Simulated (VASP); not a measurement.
Here is a VASP 6.6.1 calculation.

The input INCAR:

```
PREC = Accurate ; ENCUT = 600
EDIFF = 1E-6 ; ISMEAR = 0
SIGMA = 0.1 ; LREAL = F
LASPH = T ; NELM = 60
ALGO = Normal ; ISIF = 3
LWAVE = F ; LCHARG = F
GGA = PE ; IBRION = 2
NSW = 100 ; EDIFFG = -0.01
```

Contents of KPOINTS:

```
regular mesh
0
Gamma
  12 12 8
```

POSCAR

```
AlIn2N3
1.0
    5.0805522868      0.0000000000      0.0000000000
   -2.5402761434      4.3998873456      0.0000000000
    0.0000000000      0.0000000000      5.2640419639
Al In N
1 2 3
Direct
    0.0000000000      0.0000000000      0.5000000000
    0.6666666667      0.3333333333      0.5000000000
    0.3333333333      0.6666666667      0.0000000000
    0.2130718454      0.7869281546      0.5000000000
    0.2130718454      0.4261436909      0.5000000000
    0.5738563091      0.7869281546      0.5000000000
```

Potentials or basis: VASP PAW PBE potentials, release 64 (Al, In_d, N).

Launch:

```bash
$ cat potpaw_PBE.64/Al/POTCAR potpaw_PBE.64/In_d/POTCAR potpaw_PBE.64/N/POTCAR > POTCAR
$ mpirun -np 1 vasp_std > vasp.out
```

Question: Predict the space group after relaxing (to 0.1 Å).

Answer: P-6m2 (No. 187).

Question: Predict the band gap on the k mesh.

Answer: Zero (bands 22 and 23 overlap by 1.84 eV).

Final structure:
```cif
data_structure
_symmetry_space_group_name_H-M 'P 1'
_symmetry_Int_Tables_number 1
_cell_length_a 5.0838
_cell_length_b 5.0838
_cell_length_c 5.2347
_cell_angle_alpha 90.000
_cell_angle_beta 90.000
_cell_angle_gamma 120.000
_cell_volume 117.17
loop_
_atom_site_label
_atom_site_type_symbol
_atom_site_fract_x
_atom_site_fract_y
_atom_site_fract_z
_atom_site_occupancy
Al1 Al 0.00000 0.00000 0.50000 1
In1 In 0.66667 0.33333 0.50000 1
In2 In 0.33333 0.66667 0.00000 1
N1 N 0.21121 0.78879 0.50000 1
N2 N 0.21121 0.42241 0.50000 1
N3 N 0.57759 0.78879 0.50000 1
```

Caveat: spin-orbit coupling is left out, which moves the levels of the heavy elements.

Run time: the PBE cell relaxation behind this (6 atoms in its input) took 9.7 min on one MPI rank of AMD EPYC 9R45 (Zen 5). The host was shared with other jobs.
